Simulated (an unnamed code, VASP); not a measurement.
In3SbTe2: VASP beside the unnamed code

The input INCAR:

```
SYSTEM = In3SbTe2
  PREC = Accurate
  ENCUT = 500
  EDIFF = 1E-6
  ISMEAR = 0
  SIGMA = 0.05
  LREAL = .FALSE.
  LASPH = .TRUE.
  NELM = 120
  ALGO = Normal
  ISIF = 2
  LWAVE = .FALSE.
  LCHARG = .FALSE.
  GGA = PS
  NBANDS = 37
  GGA_COMPAT = .FALSE.
```

KPOINTS

```
regular mesh
0
G
  6 6 6
  0 0 0
```

File POSCAR:

```
In3SbTe2
1.0
    4.4737500000      0.0000000000      0.0000000000
    0.0000000000      6.2520420000      0.0000000000
   -2.2368750000     -3.1260210000      6.5127920000
In Sb Te
3 1 2
Direct
    0.0000000000      0.0000000000      0.0000000000
    0.6609620000      0.6609620000      0.3219240000
    0.3390380000      0.3390380000      0.6780760000
    0.0000000000      0.5000000000      0.0000000000
    0.6712700000      0.1712700000      0.3425400000
    0.3287300000      0.8287300000      0.6574600000
```

Input for the unnamed code:

```yaml
crystal:
  lattice:
    - [4.47375, 0.0, 0.0]
    - [0.0, 6.252042, 0.0]
    - [-2.236875, -3.126021, 6.512792]
  atoms:
    - { symbol: In, position: [0.0, 0.0, 0.0] }
    - { symbol: In, position: [0.660962, 0.660962, 0.321924] }
    - { symbol: In, position: [0.339038, 0.339038, 0.678076] }
    - { symbol: Sb, position: [0.0, 0.5, 0.0] }
    - { symbol: Te, position: [0.67127, 0.17127, 0.34254] }
    - { symbol: Te, position: [0.32873, 0.82873, 0.65746] }
basis:
  ecutwfc: 420
  fft_grid_basis: typed
kpoints:
  mp_grid: { grid: [6, 6, 6] }
hamiltonian:
  xc: pbesol
  pseudopotentials: { kind: paw }
scf:
  occupations: { method: gaussian, width: 0.05 }
output:
  forces: true
  stress: true
  eigenvalues: true
  bader: true
  write_density: true
  volumetric_format: npy
```

Alike in both runs: task single point; functional PBEsol; k mesh 6 × 6 × 6; occupations gaussian, width 0.05 eV; no spin polarisation.

```csv
,VASP,unnamed code
version,VASP 6.6.1,unnamed code
potentials or method,"VASP PAW PBE potentials, release 64 (In_d, Sb, Te)","scalar-relativistic, plane waves, PAW"
plane-wave cutoff (eV),500,420
valence electrons in the cell,56,86
```

|  | VASP | unnamed code | unnamed code less VASP |
| --- | --- | --- | --- |
| gap on the k mesh at the Fermi level (eV) | none | none | - |
| pressure (GPa) | -2.8 | -2.8 | -0.02 |
| traceless stress, the component that is largest in VASP (GPa) | -0.39 | -0.39 | -0.007 |
| rms of the force components (eV/Å) | 0.028 | 0.028 | 0.0000 |

VASP's potentials were made for PBE, not for PBEsol. Atom by atom the forces differ by 0.000 eV/Å (rms over components). A gap of «none» marks a metal or a gap that the smearing closes. VASP's potentials hold 56 valence electrons a cell and the unnamed code's 86, so a difference there can come from the potentials and not from the codes.

Neither program's run includes spin-orbit coupling.

How long it took:

|  | VASP | unnamed code |
| --- | --- | --- |
| wall time | not given | 24 s |
| run on | 1 core | 2 threads |
| processor | virtual AMD Turin | Arm Neoverse V2 |
| launch command | `mpirun -np 1 vasp_std > vasp.out` | `dft run input.yaml --threads 2 --pin off --max-ram 4096MiB --backend cpu --events-out ev --progress --plain --runs-dir out` |

Each run was timed once on a host shared with other jobs, which can slow it. A run may also have computed things that aren't shown. The unnamed code was a development build. These times show the scale of the cost.
